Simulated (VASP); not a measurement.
# InSbTe3 (P6/mmm) in VASP: single point with PBE

Aim: the single point of InSbTe3 with PBE.

Program: VASP 6.6.1. These are calculated values, not measurements. Logs are shortened: lines on timing, memory, paths and dates and some standing lists are left out, and cuts for length are marked.

### Step 1. The cell of the first run

The structure is hexagonal, space group P6/mmm (No. 191). The conventional cell has a = 6.437 Å, b = 6.437 Å, c = 5.644 Å, α = 90.00°, β = 90.00°, γ = 120.00°. Within 3.7 Å of In (site symmetry 6/mmm) lie 2 Sb at 2.82 Å and 6 Te at 3.22 Å. Within 3.7 Å of Sb (site symmetry 6/mmm) lie 2 In at 2.82 Å. Te (site symmetry mmm) has 2 In at 3.22 Å and 4 Te at 3.22 Å and 4 Sb at 4.28 Å within 4.3 Å.

### Step 2. Single point, PBE

Input file INCAR:

```
SYSTEM = InSbTe3
PREC = Accurate
ENCUT = 500
EDIFF = 1E-6
ISMEAR = 0
SIGMA = 0.1
LREAL = .False.
LASPH = .True.
NELM = 120
ALGO = Normal
ISIF = 2
LWAVE = .False.
LCHARG = .False.
GGA = PE
NBANDS = 26
GGA_COMPAT = .False.
```

Input file KPOINTS:

```
Automatic mesh
0
Gamma
  6 6 8
  0 0 0
```

Input file POSCAR:

```
InSbTe3
1.0
    6.4368784994      0.0000000000      0.0000000000
   -3.2184392497      5.5745003016      0.0000000000
    0.0000000000      0.0000000000      5.6437032609
In Sb Te
1 1 3
Direct
    0.0000000000      0.0000000000      0.5000000000
    0.0000000000      0.0000000000      0.0000000000
    0.5000000000      0.0000000000      0.5000000000
    0.0000000000      0.5000000000      0.5000000000
    0.5000000000      0.5000000000      0.5000000000
```

Potentials or basis: VASP PAW PBE potentials, release 64 (In_d, Sb, Te).

Run with:

```bash
$ cat potpaw_PBE.64/In_d/POTCAR potpaw_PBE.64/Sb/POTCAR potpaw_PBE.64/Te/POTCAR > POTCAR
$ mpirun -np 1 vasp_std > vasp.out
```

OUTCAR:

```text
SYSTEM = InSbTe3
   PREC = Accurate
   ENCUT = 500
   EDIFF = 1E-6
   ISMEAR = 0
   LREAL = .False.
   LASPH = .True.
   NELM = 120
   ISIF = 2
   GGA = PE

 ion  position               nearest neighbor table
   1  0.000  0.000  0.500-   2 2.82   2 2.82   3 3.22   3 3.22   4 3.22   4 3.22   5 3.22   5 3.22

   2  0.000  0.000  0.000-   1 2.82   1 2.82
   3  0.500  0.000  0.500-   1 3.22   1 3.22   5 3.22   5 3.22   4 3.22   4 3.22
   4  0.000  0.500  0.500-   5 3.22   5 3.22   1 3.22   1 3.22   3 3.22   3 3.22
   5  0.500  0.500  0.500-   4 3.22   4 3.22   1 3.22   3 3.22   3 3.22   1 3.22

  LATTYP: Found a hexagonal cell.
 ALAT       =     6.4368784994
 C/A-ratio  =     0.8767764160

  Lattice vectors:

 A1 = (   6.4368784994,   0.0000000000,   0.0000000000)
 A2 = (  -3.2184392497,   5.5745003016,   0.0000000000)
 A3 = (   0.0000000000,   0.0000000000,   5.6437032609)

Analysis of symmetry for initial positions (statically):
=====================================================================
 Subroutine PRICEL returns:
 Original cell was already a primitive cell.

 Routine SETGRP: Setting up the symmetry group for a
 hexagonal supercell.

 Subroutine GETGRP returns: Found 24 space group operations
 (whereof 24 operations were pure point group operations)
 out of a pool of 24 trial point group operations.

The static configuration has the point symmetry D_6h.

Analysis of symmetry for dynamics (positions and initial velocities):
=====================================================================
 Subroutine PRICEL returns:
 Original cell was already a primitive cell.

 Routine SETGRP: Setting up the symmetry group for a
 hexagonal supercell.

 Subroutine GETGRP returns: Found 24 space group operations
 (whereof 24 operations were pure point group operations)
 out of a pool of 24 trial point group operations.

The dynamic configuration has the point symmetry D_6h.

 Subroutine INISYM returns: Found 24 space group operations
 (whereof 24 operations are pure point group operations),
 and found     1 'primitive' translations

----------------------------------------------------------------------------------------

                                     Primitive cell

  volume of cell :     202.5095

  direct lattice vectors                    reciprocal lattice vectors
     6.436878499  0.000000000  0.000000000     0.155354804  0.089694138  0.000000000
    -3.218439250  5.574500302  0.000000000     0.000000000  0.179388276  0.000000000
     0.000000000  0.000000000  5.643703261     0.000000000  0.000000000  0.177188621

  length of vectors
     6.436878499  6.436878499  5.643703261     0.179388276  0.179388276  0.177188621

  position of ions in fractional coordinates (direct lattice)
     0.000000000  0.000000000  0.500000000
     0.000000000  0.000000000  0.000000000
     0.500000000  0.000000000  0.500000000
     0.000000000  0.500000000  0.500000000
     0.500000000  0.500000000  0.500000000

  ion indices of the primitive-cell ions
   primitive index   ion index
                 1           1
                 2           2
                 3           3
                 4           4
                 5           5

----------------------------------------------------------------------------------------

 KPOINTS: Automatic mesh

Automatic generation of k-mesh.
 Grid dimensions read from file:
 generate k-points for:    6    6    8

 Generating k-lattice:

  Cartesian coordinates                     Fractional coordinates (reciprocal lattice)
     0.025892467  0.014949023  0.000000000     0.166666667 -0.000000000  0.000000000
     0.000000000  0.029898046  0.000000000     0.000000000  0.166666667  0.000000000
     0.000000000  0.000000000  0.022148578     0.000000000  0.000000000  0.125000000

  Length of vectors
     0.029898046  0.029898046  0.022148578

  Shift w.r.t. Gamma in fractional coordinates (k-lattice)
     0.000000000  0.000000000  0.000000000

 Subroutine IBZKPT returns following result:
 ===========================================

 Found     35 irreducible k-points:

 Following reciprocal coordinates:
            Coordinates               Weight
  0.000000  0.000000  0.000000      1.000000
  0.166667  0.000000  0.000000      6.000000
  0.333333  0.000000  0.000000      6.000000
  0.500000 -0.000000  0.000000      3.000000
  0.166667  0.166667  0.000000      6.000000
  0.333333  0.166667  0.000000     12.000000
[... 16 lines left out ...]
  0.166667  0.000000  0.375000     12.000000
  0.333333  0.000000  0.375000     12.000000
 [... further k-points ...]
   k-points           NKPTS =     35   k-points in BZ     NKDIM =     35   number of bands    NBANDS=     26
   number of dos      NEDOS =    301   number of ions     NIONS =      5
   total plane-waves  NPLWV =  96768
   dimension x,y,z NGX =    48 NGY =   48 NGZ =   42
   dimension x,y,z NGXF=    96 NGYF=   96 NGZF=   84
   ions per type =               1   1   3
   NGX,Y,Z   is equivalent  to a cutoff of  12.40, 12.40, 12.37 a.u.
   NGXF,Y,Z  is equivalent  to a cutoff of  24.79, 24.79, 24.74 a.u.
 SYSTEM =  InSbTe3
   PREC   = accura    normal or accurate (medium, high low for compatibility)
   ISTART =      0    job   : 0-new  1-cont  2-samecut
   ICHARG =      2    charge: 1-file 2-atom 10-const
   ISPIN  =      1    spin polarized calculation?
   LNONCOLLINEAR =      F non collinear calculations
   LSORBIT =      F    spin-orbit coupling
   LASPH  =      T    aspherical Exc in radial PAW
   ENCUT  =  500.0 eV  36.75 Ry    6.06 a.u.  11.74 11.74 10.29*2*pi/ulx,y,z
   NELM   =    120;   NELMIN=  2; NELMDL= -5     # of ELM steps
   EDIFF  = 0.1E-05   stopping-criterion for ELM
   LREAL  =      F    real-space projection
   EDIFFG = 0.1E-04   stopping-criterion for IOM
   NSW    =      0    number of steps for IOM
   IBRION =     -1    ionic relax: 0-MD 1-quasi-New 2-CG
   NFREE  =      0    steps in history (QN), initial steepest desc. (CG)
   ISIF   =      2    stress and relaxation
   ISYM   =      2    0-nonsym 1-usesym 2-fastsym
   POTIM  = 0.5000    time-step for ionic-motion
   TEBEG  =    0.0;   TEEND  =   0.0 temperature during run
   PSTRESS=    0.0 pullay stress
   NELECT =      36.0000    total number of electrons
   NUPDOWN=      -1.0000    fix difference up-down
   EMIN   =  10.00;   EMAX   =-10.00  energy-range for DOS
   EFERMI =   0.00;   METHOD = LEGACY
   ISMEAR =     0;   SIGMA  =   0.10  broadening in eV -4-tet -1-fermi 0-gaus
   EFERMI_NEDOS =   21; number of points for ismear=-14 and -15
   IALGO  =     38    algorithm
   IMIX   =      4    mixing-type and parameters
     AMIX     =   0.40;   BMIX     =  1.00
     AMIX_MAG =   1.60;   BMIX_MAG =  1.00
  volume/ion in A,a.u.               =      40.50       273.32
  Fermi-wavevector in a.u.,A,eV,Ry     =   0.920507  1.739506 11.528672  0.847334
  Thomas-Fermi vector in A             =   2.045820
   LORBIT       =      0    0 simple, 1 ext, 2 COOP (PROOUT), +10 PAW based schemes
   GGA     = PE    functional components
   LHFCALC =     F    Hartree Fock is set to
   AEXX    =    0.0000 exact exchange contribution
   IVDW    =     0    specifies the selected vdW correction
   LEPSILON=     F    determine dielectric tensor
   LRPA    =     F    only Hartree local field effects (RPA)
 non-spin polarized calculation
 Gauss-broadening in eV      SIGMA  =   0.10
  energy-cutoff  :      500.00
  volume of cell :      202.51
 maximum number of plane-waves:      5184
 NGX is ok and might be reduce to    48

 number of electron      35.9999999 magnetization

 Free energy of the ion-electron system (eV)
  ---------------------------------------------------
  ext. energy  EPLUGINS =         0.00000000
  ---------------------------------------------------
  free energy    TOTEN  =       -13.63140061 eV

  energy without entropy =      -13.59194271  energy(sigma->0) =      -13.61167166

 E-fermi :   3.5654     XC(G=0):  -8.0419

 val. band max:        3.5641906240   @ k =   0.1667   0.1667   0.1250
 cond. band min:       3.5673223688   @ k =   0.3333   0.0000   0.3750
 fundamental gap:      0.0031317448
 Fermi energy:         3.5654180797

 k-point     1 :       0.0000    0.0000    0.0000
  band No.  band energies     occupation
      1     -11.1960      2.00000
      2     -11.0646      2.00000
      3     -11.0646      2.00000
      4     -11.0156      2.00000
      5     -11.0156      2.00000
      6      -8.8235      2.00000
[... 18 lines left out ...]
     25       8.3530      0.00000
     26       9.0027      0.00000

 k-point     2 :       0.1667    0.0000    0.0000
  band No.  band energies     occupation
      1     -11.1936      2.00000
      2     -11.0645      2.00000
      3     -11.0616      2.00000
      4     -11.0159      2.00000
      5     -11.0157      2.00000
      6      -8.7164      2.00000
[... 18 lines left out ...]
     25       8.7152      0.00000
     26       9.3591      0.00000

 k-point     3 :       0.3333    0.0000    0.0000
  band No.  band energies     occupation
      1     -11.1890      2.00000
      2     -11.0645      2.00000
      3     -11.0556      2.00000
      4     -11.0163      2.00000
      5     -11.0159      2.00000
      6      -8.4093      2.00000
[... 18 lines left out ...]
     25       9.1451      0.00000
     26       9.2562      0.00000

 k-point     4 :       0.5000   -0.0000    0.0000
  band No.  band energies     occupation
      1     -11.1868      2.00000
      2     -11.0645      2.00000
      3     -11.0525      2.00000
      4     -11.0165      2.00000
      5     -11.0159      2.00000
      6      -8.0974      2.00000
[... 18 lines left out ...]
     25       9.3392      0.00000
     26       9.5845      0.00000
[... 496 lines left out ...]
      1     -11.1753      2.00000
      2     -11.0645      2.00000
      3     -11.0645      2.00000
      4     -11.0196      2.00000
      5     -11.0196      2.00000
      6      -8.7643      2.00000
[... 18 lines left out ...]
     25       9.5334      0.00000
     26       9.6174      0.00000

 k-point    23 :       0.1667    0.0000    0.3750
  band No.  band energies     occupation
      1     -11.1725      2.00000
      2     -11.0645      2.00000
      3     -11.0616      2.00000
      4     -11.0199      2.00000
      5     -11.0197      2.00000
      6      -8.6610      2.00000
[... 18 lines left out ...]
     25       8.9918      0.00000
     26       9.4291      0.00000

 k-point    24 :       0.3333    0.0000    0.3750
  band No.  band energies     occupation
      1     -11.1670      2.00000
      2     -11.0644      2.00000
      3     -11.0556      2.00000
      4     -11.0204      2.00000
      5     -11.0199      2.00000
      6      -8.3672      2.00000
[... 18 lines left out ...]
     25       8.9774      0.00000
     26       9.2182      0.00000

 [... further k-points ...]
[... 5 lines left out ...]
  --------------------------------------------------------------------------------------
  -------------------------------------------------------------------------------------
  Total       -0.0701231     -0.0701231     -0.0423986      0.0000000      0.0000000     -0.0000000
  in kB       -0.5547871     -0.5547871     -0.3354415      0.0000000      0.0000000     -0.0000000
  external PRESSURE =      -0.4816719 kB  Pullay stress =       0.0000000 kB

 VOLUME and BASIS-vectors are now :
 -----------------------------------------------------------------------------
  energy-cutoff  :      500.00
  volume of cell :      202.51
      direct lattice vectors                 reciprocal lattice vectors
     6.436878499  0.000000000  0.000000000     0.155354804  0.089694138  0.000000000
    -3.218439250  5.574500302  0.000000000     0.000000000  0.179388276  0.000000000
     0.000000000  0.000000000  5.643703261     0.000000000  0.000000000  0.177188621

 POSITION                                       TOTAL-FORCE (eV/Angst)
 -----------------------------------------------------------------------------------
      0.00000      0.00000      2.82185         0.000000      0.000000      0.000000
      0.00000      0.00000      0.00000         0.000000      0.000000      0.000000
      3.21844      0.00000      2.82185        -0.000000      0.000000      0.000000
     -1.60922      2.78725      2.82185         0.000000      0.000000      0.000000
      1.60922      2.78725      2.82185        -0.000000      0.000000      0.000000
 -----------------------------------------------------------------------------------
    total drift:                                0.000000      0.000000     -0.000000

  FREE ENERGIE OF THE ION-ELECTRON SYSTEM (eV)
  ---------------------------------------------------
  free  energy   TOTEN  =       -13.6314006118 eV

  energy  without entropy=      -13.5919427099  energy(sigma->0) =      -13.61167166
```

Run time: 2.6 min. Hardware: 1 thread of Intel Xeon 8481C, shared host; peak memory 0.42 GiB.

What came out:

| Item | Value |
| --- | --- |
| Free energy | -13.6314 eV |
| Pressure | 0.0 GPa |
| Band gap on the k mesh | zero (bands 18 and 19 overlap by 0.70 eV) |

Caveat: spin-orbit coupling is left out, which moves the levels of the heavy elements.
